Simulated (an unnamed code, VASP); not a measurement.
# One calculation of Cd, two programs

The input INCAR:

```
PREC = Accurate
ENCUT = 520
EDIFF = 1E-6
ISMEAR = -1
SIGMA = 0.05
LREAL = F
LASPH = T
NELM = 80
ALGO = Normal
ISIF = 2
LWAVE = F
LCHARG = F
GGA = PS
NBANDS = 19
```

KPOINTS

```
Automatic mesh
0
Gamma
  14 14 7
```

POSCAR

```
Cd
1.0
    2.9689096494      0.0000000000      0.0000000000
   -1.4844548246      2.5711511778      0.0000000000
    0.0000000000      0.0000000000      5.5988617326
Cd
2
Direct
    0.3333333333      0.6666666667      0.2500000000
    0.6666666667      0.3333333333      0.7500000000
```

Input for the unnamed code:

```yaml
crystal:
  lattice:
    - [2.9689096494, 0.0, 0.0]
    - [-1.4844548246, 2.5711511778, 0.0]
    - [0.0, 0.0, 5.5988617326]
  atoms:
    - { symbol: Cd, position: [0.3333333333, 0.6666666667, 0.25] }
    - { symbol: Cd, position: [0.6666666667, 0.3333333333, 0.75] }
kpoints:
  mp_grid: { grid: [14, 14, 7] }
  band_path:
    path:
      - [0.0, 0.0, 0.0]
      - [0.5, 0.0, 0.0]
      - [0.3333333333, 0.3333333333, 0.0]
      - [0.0, 0.0, 0.0]
      - [0.0, 0.0, 0.5]
      - [0.5, 0.0, 0.5]
      - [0.3333333333, 0.3333333333, 0.5]
      - [0.0, 0.0, 0.5]
      - [0.5, 0.0, 0.5]
    npoints: 5
scf:
  occupations: { method: fermi_dirac, width: 0.05 }
hamiltonian:
  xc: pbesol
  pseudopotentials: { kind: all_electron, lapw: { basis_error: 0.00025 } }
output:
  forces: true
  stress: true
  eigenvalues: true
```

Change from the starting cell: volume scaled by 0.99.

Alike in both runs: task single point; functional PBEsol; k mesh 14 × 14 × 7; occupations fermi-dirac, width 0.05 eV; no spin polarisation.

|  | VASP | unnamed code |
| --- | --- | --- |
| version | VASP 6.6.1 | unnamed code |
| potentials or method | VASP PAW PBE potentials, release 64 (Cd), cutoff 520 eV | all-electron LAPW, scalar-relativistic |

VASP gave:

* pressure (GPa): -0.5
* traceless stress, the component that is largest in VASP (GPa): -0.50

Q: Which values does the unnamed code return?

A: Pressure (GPa): -0.9; traceless stress, the component that is largest in VASP (GPa): -0.34.

VASP's potentials were made for PBE, not for PBEsol. The unnamed code ran all-electron here, and VASP with PAW potentials.

Run times:

|  | unnamed code | VASP |
| --- | --- | --- |
| wall time | 13 s | not given |
| run on | 1 thread | 1 core |
| processor | Intel Xeon 6975P-C (Granite Rapids) | Intel Xeon 6975P-C (Granite Rapids) |
| launch command | `dft run input.yaml --threads 1 --pin off --max-ram 3072MiB --backend cpu --events-out ev --progress --plain --runs-dir out` | `mpirun -np 1 vasp_std > vasp.out` |

Each time is that of a single run on a host shared with other jobs, which can slow it. A time includes anything else that the run computed. The unnamed code was a development build. These times show the scale of the cost.
